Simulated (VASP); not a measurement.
# Tl (R-3m) in VASP: further runs

Runs on Tl. Level: PBE. Tasks: single point, relaxation of cell and atoms.

Everything below comes from runs of VASP 6.6.1. Logs are shortened: lines on timing, memory, paths and dates and some standing lists are left out, and cuts for length are marked.

## 1. The cell of the first run

It takes space group R-3m (No. 166, trigonal). The conventional cell has a = 4.276 Å, b = 4.276 Å, c = 11.893 Å, α = 90.00°, β = 90.00°, γ = 120.00°. Tl (site symmetry 3m) has 6 Tl at 2.86 to 3.53 Å within 3.8 Å.

## 2. Single point, PBE

The input, INCAR:

```
SYSTEM = Tl
ALGO = Normal ; EDIFF = 1E-7
ENCUT = 520 ; GGA = PE
ISIF = 2 ; ISMEAR = 0
LASPH = .TRUE. ; LCHARG = .TRUE.
LELF = .TRUE. ; LREAL = .FALSE.
LVHAR = .TRUE. ; LWAVE = .FALSE.
NBANDS = 20 ; NELM = 100
PREC = Accurate ; SIGMA = 0.1
```

The input, KPOINTS:

```
k-points
0
G
  6 6 6
  0 0 0
```

The input, POSCAR:

```
Tl
1.0
    2.1378857486      1.2343089125      3.9644528031
   -2.1378857486      1.2343089125      3.9644528031
    0.0000000000     -2.4686178249      3.9644528031
Tl
2
Direct
    0.2275400000      0.2275400000      0.2275400000
    0.7724600000      0.7724600000      0.7724600000
```

Potentials or basis: VASP PAW PBE potentials, release 64 (Tl_d).

On the command line:

```
$ cat potpaw_PBE.64/Tl_d/POTCAR > POTCAR
$ mpirun -np 1 vasp_std > vasp.out
```

OUTCAR:

```text
SYSTEM = Tl
   EDIFF = 1E-7
   ENCUT = 520
   GGA = PE
   ISIF = 2
   ISMEAR = 0
   LASPH = .TRUE.
   LREAL = .FALSE.
   NELM = 100
   PREC = Accurate

 ion  position               nearest neighbor table
   1  0.228  0.228  0.228-   2 2.86   2 2.86   2 2.86   2 3.53   2 3.53   2 3.53
   2  0.772  0.772  0.772-   1 2.86   1 2.86   1 2.86   1 3.53   1 3.53   1 3.53

  LATTYP: Found a trigonal (rhomboedric) cell.
 ALAT       =     4.6702205508
 COS(alpha) =     0.5808936906

  Lattice vectors:

 A1 = (   2.1378857486,   1.2343089125,   3.9644528031)
 A2 = (  -2.1378857486,   1.2343089125,   3.9644528031)
 A3 = (   0.0000000000,  -2.4686178249,   3.9644528031)

Analysis of symmetry for initial positions (statically):
=====================================================================
 Subroutine PRICEL returns:
 Original cell was already a primitive cell.

 Routine SETGRP: Setting up the symmetry group for a
 trigonal (rhombohedral) supercell.

 Subroutine GETGRP returns: Found 12 space group operations
 (whereof 12 operations were pure point group operations)
 out of a pool of 12 trial point group operations.

The static configuration has the point symmetry D_3d.

Analysis of symmetry for dynamics (positions and initial velocities):
=====================================================================
 Subroutine PRICEL returns:
 Original cell was already a primitive cell.

 Routine SETGRP: Setting up the symmetry group for a
 trigonal (rhombohedral) supercell.

 Subroutine GETGRP returns: Found 12 space group operations
 (whereof 12 operations were pure point group operations)
 out of a pool of 12 trial point group operations.

The dynamic configuration has the point symmetry D_3d.

 Subroutine INISYM returns: Found 12 space group operations
 (whereof 12 operations are pure point group operations),
 and found     1 'primitive' translations

----------------------------------------------------------------------------------------

                                     Primitive cell

  volume of cell :      62.7687

  direct lattice vectors                    reciprocal lattice vectors
     2.137885749  1.234308912  3.964452803     0.233875922  0.135028326  0.084080540
    -2.137885749  1.234308912  3.964452803    -0.233875922  0.135028326  0.084080540
     0.000000000 -2.468617825  3.964452803     0.000000000 -0.270056653  0.084080540

  length of vectors
     4.670220551  4.670220551  4.670220551     0.282842947  0.282842947  0.282842947

  position of ions in fractional coordinates (direct lattice)
     0.227540000  0.227540000  0.227540000
     0.772460000  0.772460000  0.772460000

  ion indices of the primitive-cell ions
   primitive index   ion index
                 1           1
                 2           2

----------------------------------------------------------------------------------------

 KPOINTS: k-points

Automatic generation of k-mesh.
 Grid dimensions read from file:
 generate k-points for:    6    6    6

 Generating k-lattice:

  Cartesian coordinates                     Fractional coordinates (reciprocal lattice)
     0.038979320  0.022504721  0.014013423     0.166666667  0.000000000  0.000000000
    -0.038979320  0.022504721  0.014013423     0.000000000  0.166666667  0.000000000
     0.000000000 -0.045009442  0.014013423    -0.000000000 -0.000000000  0.166666667

  Length of vectors
     0.047140491  0.047140491  0.047140491

  Shift w.r.t. Gamma in fractional coordinates (k-lattice)
     0.000000000  0.000000000  0.000000000

 Subroutine IBZKPT returns following result:
 ===========================================

 Found     32 irreducible k-points:

 Following reciprocal coordinates:
            Coordinates               Weight
  0.000000  0.000000  0.000000      1.000000
  0.166667  0.000000 -0.000000      6.000000
  0.333333  0.000000 -0.000000      6.000000
  0.500000  0.000000 -0.000000      3.000000
  0.166667  0.166667 -0.000000      6.000000
  0.333333  0.166667 -0.000000     12.000000
[... 16 lines left out ...]
  0.500000  0.500000  0.166667      6.000000
 -0.333333  0.500000  0.166667     12.000000
 [... further k-points ...]
   k-points           NKPTS =     32   k-points in BZ     NKDIM =     32   number of bands    NBANDS=     20
   number of dos      NEDOS =    301   number of ions     NIONS =      2
   total plane-waves  NPLWV =  46656
   dimension x,y,z NGX =    36 NGY =   36 NGZ =   36
   dimension x,y,z NGXF=    72 NGYF=   72 NGZF=   72
   ions per type =               2
   NGX,Y,Z   is equivalent  to a cutoff of  12.81, 12.81, 12.81 a.u.
   NGXF,Y,Z  is equivalent  to a cutoff of  25.63, 25.63, 25.63 a.u.
 SYSTEM =  Tl
   PREC   = accura    normal or accurate (medium, high low for compatibility)
   ISTART =      0    job   : 0-new  1-cont  2-samecut
   ICHARG =      2    charge: 1-file 2-atom 10-const
   ISPIN  =      1    spin polarized calculation?
   LNONCOLLINEAR =      F non collinear calculations
   LSORBIT =      F    spin-orbit coupling
   LASPH  =      T    aspherical Exc in radial PAW
   ENCUT  =  520.0 eV  38.22 Ry    6.18 a.u.   8.68  8.68  8.68*2*pi/ulx,y,z
   NELM   =    100;   NELMIN=  2; NELMDL= -5     # of ELM steps
   EDIFF  = 0.1E-06   stopping-criterion for ELM
   LREAL  =      F    real-space projection
   EDIFFG = 0.1E-05   stopping-criterion for IOM
   NSW    =      0    number of steps for IOM
   IBRION =     -1    ionic relax: 0-MD 1-quasi-New 2-CG
   NFREE  =      0    steps in history (QN), initial steepest desc. (CG)
   ISIF   =      2    stress and relaxation
   ISYM   =      2    0-nonsym 1-usesym 2-fastsym
   POTIM  = 0.5000    time-step for ionic-motion
   TEBEG  =    0.0;   TEEND  =   0.0 temperature during run
   PSTRESS=    0.0 pullay stress
   NELECT =      26.0000    total number of electrons
   NUPDOWN=      -1.0000    fix difference up-down
   EMIN   =  10.00;   EMAX   =-10.00  energy-range for DOS
   EFERMI =   0.00;   METHOD = LEGACY
   ISMEAR =     0;   SIGMA  =   0.10  broadening in eV -4-tet -1-fermi 0-gaus
   EFERMI_NEDOS =   21; number of points for ismear=-14 and -15
   IALGO  =     38    algorithm
   IMIX   =      4    mixing-type and parameters
     AMIX     =   0.40;   BMIX     =  1.00
     AMIX_MAG =   1.60;   BMIX_MAG =  1.00
  volume/ion in A,a.u.               =      31.38       211.79
  Fermi-wavevector in a.u.,A,eV,Ry     =   1.220352  2.306130 20.262587  1.489258
  Thomas-Fermi vector in A             =   2.355572
   LORBIT       =      0    0 simple, 1 ext, 2 COOP (PROOUT), +10 PAW based schemes
   GGA     = PE    functional components
   LHFCALC =     F    Hartree Fock is set to
   AEXX    =    0.0000 exact exchange contribution
   IVDW    =     0    specifies the selected vdW correction
   LEPSILON=     F    determine dielectric tensor
   LRPA    =     F    only Hartree local field effects (RPA)
 non-spin polarized calculation
 Gauss-broadening in eV      SIGMA  =   0.10
  energy-cutoff  :      520.00
  volume of cell :       62.77
 maximum number of plane-waves:      1704
   NGX = 17   NGY = 17   NGZ = 17

 number of electron      25.9999998 magnetization

 Free energy of the ion-electron system (eV)
  ---------------------------------------------------
  ext. energy  EPLUGINS =         0.00000000
  ---------------------------------------------------
  free energy    TOTEN  =        -3.67880880 eV

  energy without entropy =       -3.67237648  energy(sigma->0) =       -3.67559264

 E-fermi :   5.7594     XC(G=0):  -9.6190

 val. band max:        5.6778132066   @ k =   0.5000   0.3333   0.3333
 cond. band min:       5.7673904503   @ k =   0.5000   0.3333   0.1667
 fundamental gap:      0.0895772437
 Fermi energy:         5.7594207168

 k-point     1 :       0.0000    0.0000    0.0000
  band No.  band energies     occupation
      1      -6.8402      2.00000
      2      -6.8402      2.00000
      3      -6.4371      2.00000
      4      -6.4371      2.00000
      5      -6.3712      2.00000
      6      -5.6781      2.00000
[... 12 lines left out ...]
     19      12.9739      0.00000
     20      14.0554      0.00000

 k-point     2 :       0.1667    0.0000   -0.0000
  band No.  band energies     occupation
      1      -6.7890      2.00000
      2      -6.7805      2.00000
      3      -6.4173      2.00000
      4      -6.3643      2.00000
      5      -6.3093      2.00000
      6      -5.7429      2.00000
[... 12 lines left out ...]
     19      12.5403      0.00000
     20      13.8837      0.00000

 k-point     3 :       0.3333    0.0000   -0.0000
  band No.  band energies     occupation
      1      -6.6628      2.00000
      2      -6.6015      2.00000
      3      -6.3788      2.00000
      4      -6.1839      2.00000
      5      -6.1498      2.00000
      6      -5.9528      2.00000
[... 12 lines left out ...]
     19      13.3360      0.00000
     20      15.8040      0.00000

 k-point     4 :       0.5000    0.0000   -0.0000
  band No.  band energies     occupation
      1      -6.5799      2.00000
      2      -6.3666      2.00000
      3      -6.3563      2.00000
      4      -6.2656      2.00000
      5      -6.0165      2.00000
      6      -5.9272      2.00000
[... 12 lines left out ...]
     19      14.5850      0.00000
     20      17.0921      0.00000

 k-point     5 :       0.1667    0.1667   -0.0000
  band No.  band energies     occupation
      1      -6.8209      2.00000
      2      -6.7312      2.00000
      3      -6.4497      2.00000
      4      -6.3381      2.00000
      5      -6.2860      2.00000
      6      -5.7632      2.00000
[... 12 lines left out ...]
     19      13.2708      0.00000
     20      14.8315      0.00000

 k-point     6 :       0.3333    0.1667   -0.0000
  band No.  band energies     occupation
      1      -6.7564      2.00000
      2      -6.5969      2.00000
      3      -6.3963      2.00000
      4      -6.2820      2.00000
      5      -6.1324      2.00000
      6      -5.9214      2.00000
[... 12 lines left out ...]
     19      13.1583      0.00000
     20      15.1993      0.00000

 k-point     7 :       0.5000    0.1667   -0.0000
  band No.  band energies     occupation
      1      -6.6476      2.00000
      2      -6.4337      2.00000
      3      -6.2957      2.00000
      4      -6.2121      2.00000
      5      -6.1203      2.00000
      6      -5.9540      2.00000
[... 12 lines left out ...]
     19      14.7629      0.00000
     20      15.3722      0.00000
[... 277 lines left out ...]
 k-point    20 :       0.5000    0.3333    0.1667
  band No.  band energies     occupation
      1      -6.7154      2.00000
      2      -6.5703      2.00000
      3      -6.3780      2.00000
      4      -6.2638      2.00000
      5      -6.1054      2.00000
      6      -5.9261      2.00000
[... 12 lines left out ...]
     19      14.9391      0.00000
     20      15.8116      0.00000

 k-point    21 :      -0.3333    0.3333    0.1667
  band No.  band energies     occupation
      1      -6.6626      2.00000
      2      -6.4850      2.00000
      3      -6.3398      2.00000
      4      -6.2032      2.00000
      5      -6.0847      2.00000
      6      -5.9358      2.00000
[... 12 lines left out ...]
     19      14.7664      0.00000
     20      15.5356      0.00000

 k-point    22 :      -0.1667    0.3333    0.1667
  band No.  band energies     occupation
      1      -6.7192      2.00000
      2      -6.4223      2.00000
      3      -6.3719      2.00000
      4      -6.2174      2.00000
      5      -6.1059      2.00000
      6      -5.9498      2.00000
[... 12 lines left out ...]
     19      15.2703      0.00000
     20      16.8859      0.00000

 k-point    23 :       0.5000    0.5000    0.1667
  band No.  band energies     occupation
      1      -6.7311      2.00000
      2      -6.5458      2.00000
      3      -6.4687      2.00000
      4      -6.1168      2.00000
      5      -6.0910      2.00000
      6      -6.0147      2.00000
[... 12 lines left out ...]
     19      16.3134      0.00000
     20      17.2203      0.00000

 k-point    24 :      -0.3333    0.5000    0.1667
  band No.  band energies     occupation
      1      -6.7079      2.00000
      2      -6.4920      2.00000
      3      -6.4049      2.00000
      4      -6.1643      2.00000
      5      -6.0918      2.00000
      6      -5.9342      2.00000
[... 12 lines left out ...]
     19      15.9681      0.00000
     20      17.3060      0.00000

 [... further k-points ...]

------------------------ aborting loop because EDIFF is reached ----------------------------------------

  FORCE on cell =-STRESS in cart. coord.  units (eV):
  Direction    XX          YY          ZZ          XY          YZ          ZX
  --------------------------------------------------------------------------------------
  -------------------------------------------------------------------------------------
  Total        2.7602892      2.7602892      1.3265067      0.0000000      0.0000000      0.0000000
  in kB       70.4567007     70.4567007     33.8592385      0.0000000      0.0000000      0.0000000
  external PRESSURE =      58.2575466 kB  Pullay stress =       0.0000000 kB

 VOLUME and BASIS-vectors are now :
 -----------------------------------------------------------------------------
  energy-cutoff  :      520.00
  volume of cell :       62.77
      direct lattice vectors                 reciprocal lattice vectors
     2.137885749  1.234308912  3.964452803     0.233875922  0.135028326  0.084080540
    -2.137885749  1.234308912  3.964452803    -0.233875922  0.135028326  0.084080540
     0.000000000 -2.468617825  3.964452803     0.000000000 -0.270056653  0.084080540

 POSITION                                       TOTAL-FORCE (eV/Angst)
 -----------------------------------------------------------------------------------
      0.00000      0.00000      2.70621         0.000000      0.000000      1.657384
      0.00000      0.00000      9.18714         0.000000     -0.000000     -1.657384
 -----------------------------------------------------------------------------------
    total drift:                               -0.000000      0.000000     -0.000000

  FREE ENERGIE OF THE ION-ELECTRON SYSTEM (eV)
  ---------------------------------------------------
  free  energy   TOTEN  =        -3.6788087963 eV

  energy  without entropy=       -3.6723764758  energy(sigma->0) =       -3.67559264
```

It took 15 s on 1 thread of Intel Xeon 6975P-C (Granite Rapids), shared host; peak memory 0.21 GiB.

What came out:

| Quantity | Value |
| --- | --- |
| Free energy | -3.6788 eV |
| Pressure | 5.8 GPa |
| Largest force | 1.657 eV/Å |
| Band gap on the k mesh | zero (bands 13 and 14 overlap by 4.54 eV) |

Forces in eV/Å, atoms in the order of the input:
```
Tl   0.000  0.000  1.657
Tl   0.000  0.000 -1.657
```

Caveat: the cell stands under pressure; spin-orbit coupling is left out, which moves the levels of the heavy elements; forces of over 1 eV/Å act on the atoms, so gaps and moduli don't describe the material at rest.

## 3. Single point, PBE

This run uses another cell than the first one, of 31.04 Å³/atom.

The input, INCAR:

```
  PREC = Accurate
  ENCUT = 520
  EDIFF = 1E-6
  ISMEAR = 0
  SIGMA = 0.1
  LREAL = F
  LASPH = T
  NELM = 60
  ALGO = Fast
  ISIF = 2
  LWAVE = F
  LCHARG = T
  GGA = PE
  LELF = T
  LVHAR = T
  NBANDS = 20
```

The input, KPOINTS:

```
regular mesh
0
Gamma
  6 6 6
```

The input, POSCAR:

```
Tl
1.0
    1.8062628350      1.0428463340      5.4934112692
   -1.8062628350      1.0428463340      5.4934112692
    0.0000000000     -2.0856926680      5.4934112692
Tl
2
Direct
    0.2500558384      0.2500558384      0.2500558384
    0.7499441616      0.7499441616      0.7499441616
```

Potentials or basis: VASP PAW PBE potentials, release 64 (Tl_d).

On the command line:

```
$ cat potpaw_PBE.64/Tl_d/POTCAR > POTCAR
$ mpirun -np 1 vasp_std > vasp.out
```

Run time: 34 s. Hardware: 1 thread of Intel Xeon 6975P-C (Granite Rapids), shared host; peak memory 0.31 GiB.

It converged, with:

- Free energy: -4.4270 eV
- Pressure: 0.1 GPa
- Largest force: 0.005 eV/Å
- Band gap on the k mesh: zero (bands 13 and 14 overlap by 5.33 eV)

Forces on the atoms (eV/Å):
```
Tl   0.000  0.000 -0.005
Tl   0.000  0.000  0.005
```

Stress tensor (GPa, compression positive):
```
0.09 0.00 0.00
0.00 0.09 0.00
0.00 0.00 0.25
```

Levels at points of the mesh, in eV from the Fermi level:
```csv
k point,band 10,band 11,band 12,band 13,band 14,band 15,band 16,band 17
"(0.00, 0.00, 0.00)",-11.08,-9.54,-4.72,-2.37,6.86,6.86,9.02,9.02
"(0.50, 0.00, 0.00)",-11.15,-5.40,-5.39,-0.30,-0.29,3.20,3.20,4.98
"(0.50, 0.50, 0.00)",-11.04,-5.56,-3.82,-2.68,-1.60,3.31,4.49,6.91
"(0.50, 0.50, 0.50)",-11.29,-8.14,-8.13,3.73,3.74,7.82,7.82,7.83
```

Caveat: spin-orbit coupling is left out, which moves the levels of the heavy elements.

(Continued in part 2 of 2.)

The gap in the log of VASP goes by the Fermi energy; the results here count the filled bands.